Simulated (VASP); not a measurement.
Wanted: the native input for a VASP 6.6.1 run.

```yaml
Task: single point
Functional: PBEsol
Potentials_or_basis: VASP PAW PBE potentials, release 64 (Mg, O)
Cutoff: 600 eV
k_mesh: 8 × 8 × 6
Occupations: gaussian, width 0.05 eV
Spin: no spin polarisation
Dipole_correction: no
Further_INCAR_settings: ALGO = Normal; EDIFF = 1e-06; NBANDS = 23
```

The structure of MgO2 lies in POSCAR:

```
MgO2
1.0
   -1.5839843869      2.7435414365      0.0000000000
    1.5839843869      0.9145138122      3.4568788297
    3.1679687738      1.8290276243     -3.4568788297
Mg O
2 4
Direct
   -0.0348488283     -0.0486704083      0.0134488228
    0.5348488283      0.5486704083      0.4865511772
    0.0332847075      0.8931270728      0.5776499408
    0.4667152925      0.3236090776      0.0639819840
    0.0332847075      0.1763909224      0.4360180160
    0.4667152925      0.6068729272      0.9223500592
```

This cell differs from its parent crystal: atoms displaced along several vibrational modes.

These files were run (other wordings do the same):

INCAR

```
ALGO = Normal
EDIFF = 1E-6
ENCUT = 600
GGA = PS
GGA_COMPAT = F
ISIF = 2
ISMEAR = 0
LASPH = T
LCHARG = F
LREAL = F
LWAVE = F
NBANDS = 23
NELM = 120
PREC = Accurate
SIGMA = 0.05
```

KPOINTS

```
k-points
0
Gamma
  8 8 6
```

Potentials or basis: VASP PAW PBE potentials, release 64 (Mg, O).

Run with:

```console
$ cat potpaw_PBE.64/Mg/POTCAR potpaw_PBE.64/O/POTCAR > POTCAR
$ mpirun -np 1 vasp_std > vasp.out
```

It gave:

The pressure is -0.6 GPa. The largest force is 0.981 eV/Å and the band gap on the k mesh is 2.36 eV.

Caveat: the cell differs from its parent crystal (atoms displaced along several vibrational modes); the PAW data sets were made with another functional, which shifts forces and pressure a little.

Wall time 6.3 min on 1 thread of Oxide Virtual Turin-like Processor (shared host), peak memory 0.35 GiB.
